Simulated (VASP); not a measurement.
Set up this calculation in VASP 6.6.1, as the native input.

```yaml
Task: single point
Functional: PBEsol
Potentials_or_basis: VASP PAW PBE potentials, release 64 (Au, Cu)
Cutoff: 520 eV
k_mesh: 5 × 5 × 5
Occupations: fermi-dirac, width 0.1397 eV
Spin: non-collinear spin, typed start, spin-orbit coupling
Starting_moments: "[[0.0, 0.0, 0.0], [0.0, 0.0, 0.0], [0.0, 0.0, 0.0], [0.0, 0.0, 0.0], [0.0, 0.87, 0.493], [0.0, 0.87, 0.493]] μB"
Dipole_correction: no
Further_INCAR_settings: ALGO = Normal; EDIFF = 1e-07; NBANDS = 82
```

The structure of CuAu2 lies in POSCAR:

```
CuAu2
1.0
   -4.7176230000      0.0000000000      0.0000000000
    0.0000000000      0.0000000000      4.8445280000
    0.0000000000      4.2714430000      2.4222640000
Au Cu
4 2
Direct
    0.5000000000      0.8300000000      0.3400000000
    0.5000000000      0.1700000000      0.6600000000
    0.0000000000      0.3900000000      0.3400000000
    0.0000000000      0.7300000000      0.6600000000
    0.0000000000      0.0600000000      0.0000000000
    0.5000000000      0.5000000000      0.0000000000
```

One way to write it, as run:

INCAR

```
PREC = Accurate ; ENCUT = 520
EDIFF = 1E-7 ; ISMEAR = -1
SIGMA = 0.1397 ; LREAL = False
LASPH = True ; NELM = 150
ALGO = Normal ; ISIF = 2
LWAVE = False ; LCHARG = False
MAGMOM = 0 0 0 0 0 0 0 0 0 0 0 0 0 0.87 0.493 0 0.87 0.493 ; LORBIT = 11
LSORBIT = True ; GGA_COMPAT = False
LORBMOM = True ; LMAXMIX = 4
GGA = PS ; NBANDS = 82
KPAR = 2
```

KPOINTS

```
Automatic mesh
0
Gamma
  5 5 5
```

Potentials or basis: VASP PAW PBE potentials, release 64 (Au, Cu).

Command:

```sh
$ cat potpaw_PBE.64/Au/POTCAR potpaw_PBE.64/Cu/POTCAR > POTCAR
$ mpirun -np 2 vasp_ncl > vasp.out
```

It gave:

| Property | Result |
| --- | --- |
| Pressure | -7.8 GPa |
| Largest force | 0.901 eV/Å |
| Net moment | 0.00 μB per cell |
| Valence electrons inside the program's atomic spheres | Au 9.65; Cu 9.82 |

Caveat: the cell stands under tension; the PAW data sets were made with another functional, which shifts forces and pressure a little.

It took 7.5 min on 2 MPI ranks on Intel(R) Xeon(R) 6975P-C (Granite Rapids), with other jobs on the host, peak memory 0.89 GiB a rank.
